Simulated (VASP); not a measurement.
Runs of VASP 6.6.1 on FeO. The structure is that of space group Fm-3m (No. 225), or close to it. The cells are those of the table. 

```tsv
task	level	potentials or basis	U	cell	cutoff (eV)	gap on the mesh (eV)	pressure (GPa)	moment (μB)
single point	PBE	VASP PAW PBE potentials, release 64 (Fe_sv, O_h)	-	a = 3.068 Å, angles 60.0°, 2 atoms	1340	none	-4.4	4.00
single point	PBE+U	VASP PAW PBE potentials, release 64 (Fe_sv, O)	Fe d U = 1.0 eV	a = 3.032 Å, angles 61.3°, 2 atoms	700	none	(a)	4.00
single point	PBE	VASP PAW PBE potentials, release 64 (Fe_sv, O_h)	-	a = 3.007 Å, angles 60.0°, 2 atoms	1340	none	(b)	4.00
single point	PBE	VASP PAW PBE potentials, release 64 (Fe_sv, O_h)	-	a = 2.986 Å, angles 60.0°, 2 atoms	1340	none	12.1	4.00
single point	PBE	VASP PAW PBE potentials, release 64 (Fe_sv, O_h)	-	a = 3.048 Å, angles 60.0°, 2 atoms	1340	none	-0.9	4.00
single point	PBE	VASP PAW PBE potentials, release 64 (Fe_sv, O_h)	-	a = 3.108 Å, angles 60.0°, 2 atoms	1340	none	-10.2	4.00
relaxation of cell and atoms	PBE+U	VASP PAW PBE potentials, release 64 (Fe_sv, O)	Fe d U = 1.0 eV	relaxed from a = 3.048 Å, angles 60.0°, 2 atoms	700	none	0.0	4.00
```

Alike in all rows: spin collinear, ferromagnetic start; k mesh 11 × 11 × 11; smearing fermi-dirac 0.05 eV.

Problem. Estimate the missing entries.

Solution. (a) -3.4; (b) 7.3.

Caveats: a cell with one magnetic atom can't hold antiferromagnetic order, which such compounds often take; semilocal functionals often make such compounds metallic where correlation or magnetic order opens a gap, which also shifts bond lengths (at least some runs); the cell stands under tension (at least some runs); the cell stands under pressure (at least some runs).

A gap of «none» marks levels without a gap at the run's occupations.

Wall time of the runs with 2 atoms in the input: PBE single point (5 runs), 76 s to 3.1 min each; PBE+U cell relaxation, 3.5 min; PBE+U single point, 10 min. They ran on one MPI rank of various AMD EPYC and Intel Xeon processors. Launch command: `mpirun -np 1 vasp_std > vasp.out`. This isn't a like-for-like benchmark. The hosts were shared with other jobs.
